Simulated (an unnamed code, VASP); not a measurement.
BeZn15O15 in VASP and in the unnamed code

```xyz
31
Lattice="6.5598 0.0000 0.0000 -3.2799 5.6810 0.0000 0.0000 0.0000 10.5881" Properties=species:S:1:pos:R:3 pbc="T T T"
Zn    1.6534    0.9549    2.6997
Zn    0.0019    1.8750    0.0317
Zn    1.6971    0.9803    7.9273
Zn    0.0005    1.9238    5.3204
Zn    0.0014    3.7886    2.6331
Zn   -1.6556    4.7458    0.0317
Zn    0.0020    3.7888    8.0112
Zn   -1.6139    4.7207    5.3206
Zn    4.9074    0.9557    2.6993
Zn    3.2812    1.8950    0.0099
Zn    4.8657    0.9806    7.9282
Zn    3.2809    3.7727    2.6996
Zn    1.6599    4.7461    0.0319
Zn    3.2817    3.7241    7.9280
Zn    1.6161    4.7210    5.3208
O     0.0008    1.8701    2.0480
O     1.6468    0.9512    9.9153
O     0.0014    1.8834    7.3010
O     0.0013    3.7887    4.6276
O    -1.6605    4.7471    2.0478
O     0.0022    3.7891    9.9993
O    -1.6485    4.7412    7.3011
O     4.6940    1.0790    4.7491
O     3.2801    1.8942    1.9955
O     4.9162    0.9517    9.9163
O     1.8674    1.0787    4.7493
O     3.2809    3.5265    4.7494
O     1.6630    4.7479    2.0481
O     3.2818    3.7825    9.9161
O     1.6521    4.7417    7.3013
Be    3.2807    1.8947    4.8398
```

Alike in both runs: functional PBE; k mesh 1 × 1 × 1; occupations fermi-dirac, width 0.01 eV; no spin polarisation.

The unnamed code relaxed the structure, and its values are those at the end. VASP's run is a single point on that final structure, the one shown.

|  | VASP | unnamed code |
| --- | --- | --- |
| version | VASP 6.6.1 | unnamed code |
| potentials or method | VASP PAW PBE potentials, release 64 (Zn, O, Be), cutoff 520 eV | plane-wave PAW DFT |
| valence electrons in the cell | 272 | 272 |

|  | VASP | unnamed code | unnamed code less VASP |
| --- | --- | --- | --- |
| rms of the force components (eV/Å) | 0.013 | 0.001 | -0.0120 |

Cost of the runs:

|  | VASP | unnamed code |
| --- | --- | --- |
| wall time | not given | 7.3 s |
| run on | 1 core | 8 threads |
| processor | Intel Xeon 6975P-C (Granite Rapids) | Arm Neoverse V1 |
| launch command | `mpirun -np 1 vasp_gam > vasp.out` | `dft run input.yaml --threads 8 --pin off --max-ram 19783MiB --backend cpu --events-out ev --progress --plain --runs-dir out` |

Each time is that of a single run on a shared host, so it is rough. The unnamed code's time covers its whole relaxation, of 6 steps. The unnamed code was a development build.
